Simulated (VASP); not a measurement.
# CsI (Fm-3m) in VASP: a series of runs

The runs below take CsI through single point, with PBE, PBEsol.

Program: VASP 6.6.1. These are calculated values, not measurements. Logs are shortened: lines on timing, memory, paths and dates and some standing lists are left out, and cuts for length are marked.

## (1) The cell of the first run

Symmetry: Fm-3m, No. 225, cubic system. The conventional cell has a = 7.810 Å, b = 7.810 Å, c = 7.810 Å, α = 90.00°, β = 90.00°, γ = 90.00°. Cs (site symmetry m-3m) has 6 I at 3.91 Å within 5.1 Å. Within 5.1 Å of I (site symmetry m-3m) lie 6 Cs at 3.91 Å.

## (2) Single point, PBE, collinear spin, zero start

The input, INCAR:

```
SYSTEM = CsI
PREC = Accurate
ENCUT = 500
EDIFF = 1E-6
ISMEAR = 0
SIGMA = 0.01
LREAL = .FALSE.
LASPH = .TRUE.
NELM = 200
ALGO = Normal
ISIF = 2
LWAVE = .FALSE.
LCHARG = .FALSE.
ISPIN = 2
MAGMOM = 0 0
LORBIT = 11
GGA = PE
NBANDS = 19
GGA_COMPAT = .FALSE.
```

The input, KPOINTS:

```
Automatic mesh
0
G
  3 3 3
  0 0 0
```

The input, POSCAR:

```
CsI
1.0
    0.0000000000      3.9050812520      3.9050812520
    3.9050812520      0.0000000000      3.9050812520
    3.9050812520      3.9050812520      0.0000000000
Cs I
1 1
Direct
    0.0000000000      0.0000000000      0.0000000000
    0.5000000000      0.5000000000      0.5000000000
```

Potentials or basis: VASP PAW PBE potentials, release 64 (Cs_sv, I).

Launch:

```console
$ cat potpaw_PBE.64/Cs_sv/POTCAR potpaw_PBE.64/I/POTCAR > POTCAR
$ mpirun -np 1 vasp_std > vasp.out
```

OUTCAR:

```text
SYSTEM = CsI
   PREC = Accurate
   ENCUT = 500
   EDIFF = 1E-6
   ISMEAR = 0
   LREAL = .FALSE.
   LASPH = .TRUE.
   NELM = 200
   ISIF = 2
   ISPIN = 2
   LORBIT = 11
   GGA = PE

 ion  position               nearest neighbor table
   1  0.000  0.000  0.000-
   2  0.500  0.500  0.500-

  LATTYP: Found a face centered cubic cell.
 ALAT       =     7.8101625040

  Lattice vectors:

 A1 = (   0.0000000000,   3.9050812520,   3.9050812520)
 A2 = (   3.9050812520,   0.0000000000,   3.9050812520)
 A3 = (   3.9050812520,   3.9050812520,   0.0000000000)

Analysis of symmetry for initial positions (statically):
=====================================================================
 Subroutine PRICEL returns:
 Original cell was already a primitive cell.

 Routine SETGRP: Setting up the symmetry group for a
 face centered cubic supercell.

 Subroutine GETGRP returns: Found 48 space group operations
 (whereof 48 operations were pure point group operations)
 out of a pool of 48 trial point group operations.

The static configuration has the point symmetry O_h .

Analysis of symmetry for dynamics (positions and initial velocities):
=====================================================================
 Subroutine PRICEL returns:
 Original cell was already a primitive cell.

 Routine SETGRP: Setting up the symmetry group for a
 face centered cubic supercell.

 Subroutine GETGRP returns: Found 48 space group operations
 (whereof 48 operations were pure point group operations)
 out of a pool of 48 trial point group operations.

The dynamic configuration has the point symmetry O_h .

Analysis of structural, dynamic, and magnetic symmetry:
=====================================================================
 Subroutine PRICEL returns:
 Original cell was already a primitive cell.

 Routine SETGRP: Setting up the symmetry group for a
 face centered cubic supercell.

 Subroutine GETGRP returns: Found 48 space group operations
 (whereof 48 operations were pure point group operations)
 out of a pool of 48 trial point group operations.

The overall configuration has the point symmetry O_h .

 Subroutine INISYM returns: Found 48 space group operations
 (whereof 48 operations are pure point group operations),
 and found     1 'primitive' translations

----------------------------------------------------------------------------------------

                                     Primitive cell

  volume of cell :     119.1023

  direct lattice vectors                    reciprocal lattice vectors
     0.000000000  3.905081252  3.905081252    -0.128038309  0.128038309  0.128038309
     3.905081252  0.000000000  3.905081252     0.128038309 -0.128038309  0.128038309
     3.905081252  3.905081252  0.000000000     0.128038309  0.128038309 -0.128038309

  length of vectors
     5.522618869  5.522618869  5.522618869     0.221768856  0.221768856  0.221768856

  position of ions in fractional coordinates (direct lattice)
     0.000000000  0.000000000  0.000000000
     0.500000000  0.500000000  0.500000000

  ion indices of the primitive-cell ions
   primitive index   ion index
                 1           1
                 2           2

----------------------------------------------------------------------------------------

 KPOINTS: Automatic mesh

Automatic generation of k-mesh.
 Grid dimensions read from file:
 generate k-points for:    3    3    3

 Generating k-lattice:

  Cartesian coordinates                     Fractional coordinates (reciprocal lattice)
    -0.042679436  0.042679436  0.042679436     0.333333333  0.000000000  0.000000000
     0.042679436 -0.042679436  0.042679436     0.000000000  0.333333333  0.000000000
     0.042679436  0.042679436 -0.042679436     0.000000000  0.000000000  0.333333333

  Length of vectors
     0.073922952  0.073922952  0.073922952

  Shift w.r.t. Gamma in fractional coordinates (k-lattice)
     0.000000000  0.000000000  0.000000000

 Subroutine IBZKPT returns following result:
 ===========================================

 Found      4 irreducible k-points:

 Following reciprocal coordinates:
            Coordinates               Weight
  0.000000  0.000000  0.000000      1.000000
  0.333333  0.000000  0.000000      8.000000
  0.333333  0.333333  0.000000      6.000000
 -0.333333  0.333333  0.000000     12.000000
   k-points           NKPTS =      4   k-points in BZ     NKDIM =      4   number of bands    NBANDS=     19
   number of dos      NEDOS =    301   number of ions     NIONS =      2
   total plane-waves  NPLWV =  64000
   dimension x,y,z NGX =    40 NGY =   40 NGZ =   40
   dimension x,y,z NGXF=    80 NGYF=   80 NGZF=   80
   ions per type =               1   1
   NGX,Y,Z   is equivalent  to a cutoff of  12.04, 12.04, 12.04 a.u.
   NGXF,Y,Z  is equivalent  to a cutoff of  24.08, 24.08, 24.08 a.u.
 SYSTEM =  CsI
   PREC   = accura    normal or accurate (medium, high low for compatibility)
   ISTART =      0    job   : 0-new  1-cont  2-samecut
   ICHARG =      2    charge: 1-file 2-atom 10-const
   ISPIN  =      2    spin polarized calculation?
   LNONCOLLINEAR =      F non collinear calculations
   LSORBIT =      F    spin-orbit coupling
   LASPH  =      T    aspherical Exc in radial PAW
   ENCUT  =  500.0 eV  36.75 Ry    6.06 a.u.  10.07 10.07 10.07*2*pi/ulx,y,z
   NELM   =    200;   NELMIN=  2; NELMDL= -5     # of ELM steps
   EDIFF  = 0.1E-05   stopping-criterion for ELM
   LREAL  =      F    real-space projection
   EDIFFG = 0.1E-04   stopping-criterion for IOM
   NSW    =      0    number of steps for IOM
   IBRION =     -1    ionic relax: 0-MD 1-quasi-New 2-CG
   NFREE  =      0    steps in history (QN), initial steepest desc. (CG)
   ISIF   =      2    stress and relaxation
   ISYM   =      2    0-nonsym 1-usesym 2-fastsym
   POTIM  = 0.5000    time-step for ionic-motion
   TEBEG  =    0.0;   TEEND  =   0.0 temperature during run
   PSTRESS=    0.0 pullay stress
   NELECT =      16.0000    total number of electrons
   NUPDOWN=      -1.0000    fix difference up-down
   EMIN   =  10.00;   EMAX   =-10.00  energy-range for DOS
   EFERMI =   0.00;   METHOD = LEGACY
   ISMEAR =     0;   SIGMA  =   0.01  broadening in eV -4-tet -1-fermi 0-gaus
   EFERMI_NEDOS =   21; number of points for ismear=-14 and -15
   IALGO  =     38    algorithm
   IMIX   =      4    mixing-type and parameters
     AMIX     =   0.40;   BMIX     =  1.00
     AMIX_MAG =   1.60;   BMIX_MAG =  1.00
  volume/ion in A,a.u.               =      59.55       401.87
  Fermi-wavevector in a.u.,A,eV,Ry     =   0.838445  1.584432  9.564767  0.702991
  Thomas-Fermi vector in A             =   1.952501
   LORBIT       =     11    0 simple, 1 ext, 2 COOP (PROOUT), +10 PAW based schemes
   GGA     = PE    functional components
   LHFCALC =     F    Hartree Fock is set to
   AEXX    =    0.0000 exact exchange contribution
   IVDW    =     0    specifies the selected vdW correction
   LEPSILON=     F    determine dielectric tensor
   LRPA    =     F    only Hartree local field effects (RPA)
 spin polarized calculation
 Gauss-broadening in eV      SIGMA  =   0.01
  energy-cutoff  :      500.00
  volume of cell :      119.10
 maximum number of plane-waves:      3042
   NGX = 21   NGY = 21   NGZ = 21

 number of electron      15.9999997 magnetization       0.0000000

 number of electron      15.9999997 magnetization      -0.0000000

 Free energy of the ion-electron system (eV)
  ---------------------------------------------------
  ext. energy  EPLUGINS =         0.00000000
  ---------------------------------------------------
  free energy    TOTEN  =        -5.50417551 eV

  energy without entropy =       -5.50417551  energy(sigma->0) =       -5.50417551

 E-fermi :  -0.6336     XC(G=0):  -6.7242

 val. band max:       -0.7505065535   @ k =   0.0000   0.0000   0.0000
 cond. band min:       3.1434302683   @ k =   0.0000   0.0000   0.0000
 fundamental gap:      3.8939368219
 Fermi energy:        -0.6336336739

 spin component 1

 k-point     1 :       0.0000    0.0000    0.0000
  band No.  band energies     occupation
      1     -20.7150      1.00000
      2     -10.9374      1.00000
      3      -7.5120      1.00000
      4      -7.5120      1.00000
      5      -7.5120      1.00000
      6      -0.7505      1.00000
[... 11 lines left out ...]
     18      11.7424      0.00000
     19      12.3544      0.00000

 k-point     2 :       0.3333    0.0000    0.0000
  band No.  band energies     occupation
      1     -20.7095      1.00000
      2     -10.9666      1.00000
      3      -7.5145      1.00000
      4      -7.5145      1.00000
      5      -7.4806      1.00000
      6      -1.3610      1.00000
[... 11 lines left out ...]
     18      10.5197      0.00000
     19      10.7135      0.00000

 k-point     3 :       0.3333    0.3333    0.0000
  band No.  band energies     occupation
      1     -20.7080      1.00000
      2     -10.9307      1.00000
      3      -7.5692      1.00000
      4      -7.5593      1.00000
      5      -7.5593      1.00000
      6      -1.2174      1.00000
[... 11 lines left out ...]
     18      10.8362      0.00000
     19      11.7041      0.00000

 k-point     4 :      -0.3333    0.3333    0.0000
  band No.  band energies     occupation
      1     -20.7061      1.00000
      2     -10.9400      1.00000
      3      -7.6242      1.00000
      4      -7.5390      1.00000
      5      -7.5170      1.00000
      6      -1.2510      1.00000
[... 11 lines left out ...]
     18       9.8904      0.00000
     19      10.2611      0.00000
 Fermi energy:        -0.6336336739

 spin component 2

 k-point     1 :       0.0000    0.0000    0.0000
  band No.  band energies     occupation
      1     -20.7150      1.00000
      2     -10.9374      1.00000
      3      -7.5120      1.00000
      4      -7.5120      1.00000
      5      -7.5120      1.00000
      6      -0.7505      1.00000
[... 11 lines left out ...]
     18      11.7424      0.00000
     19      12.3544      0.00000

 k-point     2 :       0.3333    0.0000    0.0000
  band No.  band energies     occupation
      1     -20.7095      1.00000
      2     -10.9666      1.00000
      3      -7.5145      1.00000
      4      -7.5145      1.00000
      5      -7.4806      1.00000
      6      -1.3610      1.00000
[... 11 lines left out ...]
     18      10.5197      0.00000
     19      10.7135      0.00000

 k-point     3 :       0.3333    0.3333    0.0000
  band No.  band energies     occupation
      1     -20.7080      1.00000
      2     -10.9307      1.00000
      3      -7.5692      1.00000
      4      -7.5593      1.00000
      5      -7.5593      1.00000
      6      -1.2174      1.00000
[... 11 lines left out ...]
     18      10.8362      0.00000
     19      11.7039      0.00000

 k-point     4 :      -0.3333    0.3333    0.0000
  band No.  band energies     occupation
      1     -20.7061      1.00000
      2     -10.9400      1.00000
      3      -7.6242      1.00000
      4      -7.5390      1.00000
      5      -7.5170      1.00000
      6      -1.2510      1.00000
[... 11 lines left out ...]
     18       9.8904      0.00000
     19      10.2611      0.00000

------------------------ aborting loop because EDIFF is reached ----------------------------------------

  FORCE on cell =-STRESS in cart. coord.  units (eV):
  Direction    XX          YY          ZZ          XY          YZ          ZX
  --------------------------------------------------------------------------------------
  -------------------------------------------------------------------------------------
  Total        0.1318963      0.1318963      0.1318963     -0.0000000      0.0000000     -0.0000000
  in kB        1.7742836      1.7742836      1.7742836     -0.0000000      0.0000000     -0.0000000
  external PRESSURE =       1.7742836 kB  Pullay stress =       0.0000000 kB

 VOLUME and BASIS-vectors are now :
 -----------------------------------------------------------------------------
  energy-cutoff  :      500.00
  volume of cell :      119.10
      direct lattice vectors                 reciprocal lattice vectors
     0.000000000  3.905081252  3.905081252    -0.128038309  0.128038309  0.128038309
     3.905081252  0.000000000  3.905081252     0.128038309 -0.128038309  0.128038309
     3.905081252  3.905081252  0.000000000     0.128038309  0.128038309 -0.128038309

 POSITION                                       TOTAL-FORCE (eV/Angst)
 -----------------------------------------------------------------------------------
      0.00000      0.00000      0.00000         0.000000      0.000000      0.000000
      3.90508      3.90508      3.90508        -0.000000     -0.000000     -0.000000
 -----------------------------------------------------------------------------------
    total drift:                                0.000000     -0.000000     -0.000000

  FREE ENERGIE OF THE ION-ELECTRON SYSTEM (eV)
  ---------------------------------------------------
  free  energy   TOTEN  =        -5.5041755063 eV

  energy  without entropy=       -5.5041755063  energy(sigma->0) =       -5.50417551

 total charge

# of ion       s       p       d       tot
------------------------------------------
    1        1.835   4.708   0.025   6.567
    2        1.493   2.840   0.001   4.334
--------------------------------------------------
tot          3.328   7.548   0.025  10.902

 magnetization (x)

# of ion       s       p       d       tot
------------------------------------------
    1        0.000   0.000  -0.000   0.000
    2        0.000   0.000  -0.000   0.000
--------------------------------------------------
tot          0.000   0.000  -0.000   0.000
```

Wall time 22 s (1 thread of Intel Xeon Platinum 8488C (Sapphire Rapids), shared host); peak memory 0.27 GiB.

What came out:

* Free energy: -5.5042 eV
* Pressure: 0.2 GPa
* Band gap on the k mesh: 3.89 eV
* Net moment: 0.00 μB per cell
* Valence electrons inside the program's atomic spheres: Cs 6.57; I 4.33

Caveat: the k points lie up to 0.46 Å⁻¹ apart; spin-orbit coupling is left out, which moves the levels of the heavy elements.

## (3) Single point, PBEsol

The input, INCAR:

```
SYSTEM = CsI
PREC = Accurate ; ENCUT = 500
EDIFF = 1E-6 ; ISMEAR = 0
SIGMA = 0.1 ; LREAL = .FALSE.
LASPH = .TRUE. ; NELM = 120
ALGO = Normal ; ISIF = 2
LWAVE = .FALSE. ; LCHARG = .FALSE.
GGA = PS ; NBANDS = 15
GGA_COMPAT = .FALSE.
```

The input, KPOINTS:

```
Automatic mesh
0
G
  4 4 4
  0 0 0
```

POSCAR is that of step 2.

Potentials or basis: VASP PAW PBE potentials, release 64 (Cs_sv, I).

Launch:

```console
$ cat potpaw_PBE.64/Cs_sv/POTCAR potpaw_PBE.64/I/POTCAR > POTCAR
$ mpirun -np 1 vasp_std > vasp.out
```

Wall time 14 s (1 thread of Intel Xeon Platinum 8488C (Sapphire Rapids), shared host); peak memory 0.23 GiB.

It converged, with:

```
Free energy            : -5.7545 eV
Pressure               : -0.5 GPa
Band gap on the k mesh : 3.78 eV
```

Levels at points of the mesh, in eV from the valence-band top:
```csv
k point,band 5,band 6,band 7,band 8,band 9,band 10,band 11,band 12
"(0.00, 0.00, 0.00)",-6.72,0.00,0.00,0.00,3.78,5.61,5.61,5.61
"(0.50, 0.00, 0.00)",-6.69,-0.79,-0.34,-0.34,5.76,6.27,7.32,7.32
"(0.50, 0.50, 0.00)",-6.79,-0.30,-0.10,-0.10,4.41,5.77,6.94,7.29
```

Caveat: the PAW data sets were made with another functional, which shifts forces and pressure a little; spin-orbit coupling is left out, which moves the levels of the heavy elements.

## (4) Single point, PBE

The input, INCAR:

```
PREC = Accurate ; ENCUT = 500
EDIFF = 1E-6 ; ISMEAR = 0
SIGMA = 0.27211386245988 ; LREAL = False
LASPH = True ; NELM = 120
ALGO = Normal ; ISIF = 2
LWAVE = False ; LCHARG = False
GGA = PE ; NBANDS = 15
GGA_COMPAT = False
```

The input, KPOINTS:

```
regular mesh
0
Gamma
  4 4 4
```

POSCAR is that of step 3.

Launch:

```console
$ cat potpaw_PBE.64/Cs_sv/POTCAR potpaw_PBE.64/I/POTCAR > POTCAR
$ mpirun -np 1 vasp_std > vasp.out
```

It took 14 s on 1 thread of Intel Xeon Platinum 8488C (Sapphire Rapids), shared host; peak memory 0.23 GiB.

It converged, with:

```
Free energy            : -5.5062 eV
Pressure               : 0.2 GPa
Band gap on the k mesh : 3.90 eV
```

Levels at points of the mesh, in eV from the valence-band top:
```tsv
k point	band 5	band 6	band 7	band 8	band 9	band 10	band 11	band 12
(0.00, 0.00, 0.00)	-6.76	0.00	0.00	0.00	3.90	5.67	5.67	5.67
(0.50, 0.00, 0.00)	-6.72	-0.77	-0.33	-0.33	5.86	6.34	7.35	7.35
(0.50, 0.50, 0.00)	-6.82	-0.29	-0.10	-0.10	4.48	5.87	6.98	7.34
```

Caveat: spin-orbit coupling is left out, which moves the levels of the heavy elements.

## (5) Summary

```csv
level,spin,k mesh,smearing,gap on the mesh (eV),pressure (GPa)
PBE,"collinear, zero start",3 × 3 × 3,gaussian 0.01 eV,3.89,0.2
PBEsol,off,4 × 4 × 4,gaussian 0.1 eV,3.78,-0.5
PBE,off,4 × 4 × 4,gaussian 0.272114 eV,3.90,0.2
```

Alike in all rows: task single point; potentials or basis VASP PAW PBE potentials, release 64 (Cs_sv, I); cell as given; cutoff (eV) 500.

Caveats: some runs use coarse meshes; spin-orbit coupling is left out, which moves the levels of the heavy elements; the PAW data sets were made with another functional, which shifts forces and pressure a little (at least some runs).

Absolute energies hang on the potentials; compare differences alone.
